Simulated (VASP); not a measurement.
Runs of VASP 6.6.1 on Re. The structure is that of space group Pm-3m (No. 221), or close to it. The cells are those of the table. This isn't the form of Re at room conditions, which is hcp.

```csv
task,level,potentials or basis,cell,cutoff (eV),gap on the mesh (eV),pressure (GPa)
single point,PBE,"VASP PAW PBE potentials, release 64 (Re)","a = 2.580 Å, 1 atom",600,none,-0.9
single point,LDA,"VASP PAW LDA potentials, release 64 (Re)","a = 2.614 Å, 1 atom",600,none,-21.1
single point,PBEsol,"VASP PAW PBE potentials, release 64 (Re)","a = 2.580 Å, 1 atom",600,none,(b)
electric field gradients,LDA,"VASP PAW LDA potentials, release 64 (Re)","a = 2.614 Å, 1 atom",520,none,-21.2
electric field gradients,PBE,"VASP PAW PBE potentials, release 64 (Re)","a = 2.580 Å, 1 atom",520,none,(a)
```

Alike in all rows: no spin polarisation; k mesh 12 × 12 × 12; smearing fermi-dirac 0.08 eV.

Problem. Estimate the missing entries.

Solution. (a) -1.1; (b) -8.8.

Caveats: spin-orbit coupling is left out, which moves the levels of the heavy elements; the cell stands under tension (at least some runs); the PAW data sets were made with another functional, which shifts forces and pressure a little (at least some runs).

A k mesh can miss the band edges, and the runs leave out spin-orbit coupling on Re.

A gap of «none» marks levels without a gap at the run's occupations.

Run times: 5 timed runs behind this took 7.6 to 14 s of wall time each (median 13 s), on one MPI rank of Intel Xeon (Emerald Rapids) or Intel Xeon 8481C. Of these: PBEsol single point, 12 s; PBE single point, 13 s; LDA single point, 14 s. Launch command: `mpirun -np 1 vasp_std > vasp.out`. Each time covers all that its run computed. The hosts were shared, so the times are rough.
